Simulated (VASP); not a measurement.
# Yb: single point with PBE

Crystal: Yb.

```
CELL_PARAMETERS angstrom
3.70887 0.00000 0.00000
-1.85443 3.21197 0.00000
0.00000 0.00000 5.98299
ATOMIC_POSITIONS crystal
Yb 0.33333 0.66667 0.25000
Yb 0.66667 0.33333 0.75000
```

This isn't the form of Yb at room conditions, which is fcc.

| Property | Result |
| --- | --- |
| Program | VASP 6.6.1 |
| Task | single point |
| Functional | PBE |
| Potentials or basis | VASP PAW PBE potentials, release 64 (Yb) |
| Cutoff | 520 eV |
| k mesh | 6 × 6 × 4 |
| Occupations | gaussian, width 0.05 eV |
| Spin | no spin polarisation |

| Quantity | Value |
| --- | --- |
| Pressure | 0.5 GPa |
| Band gap on the k mesh | zero (bands 24 and 25 overlap by 0.32 eV) |

Stress tensor (GPa, compression positive):
```
0.47 0.00 0.00
0.00 0.47 0.00
0.00 0.00 0.68
```

Levels at points of the mesh, in eV from the Fermi level:
```csv
k point,band 21,band 22,band 23,band 24,band 25,band 26,band 27,band 28
"(0.00, 0.00, 0.00)",-0.29,-0.29,-0.26,-0.26,0.48,2.84,2.84,2.95
"(0.50, 0.00, 0.00)",-0.29,-0.28,-0.27,-0.27,-0.05,0.20,1.82,2.57
"(0.00, 0.00, 0.50)",-0.28,-0.28,-0.26,-0.26,1.64,1.64,2.81,2.81
"(0.50, 0.00, 0.50)",-0.29,-0.29,-0.29,-0.29,0.50,0.50,1.69,1.69
```

It took 100 s on 1 thread of Intel(R) Xeon(R) 6975P-C (Granite Rapids) (shared host), peak memory 0.21 GiB.

Caveat: spin-orbit coupling is left out, which moves the levels of the heavy elements. Spin polarisation is off, so any magnetic state and its effect on volume and gap are missing.
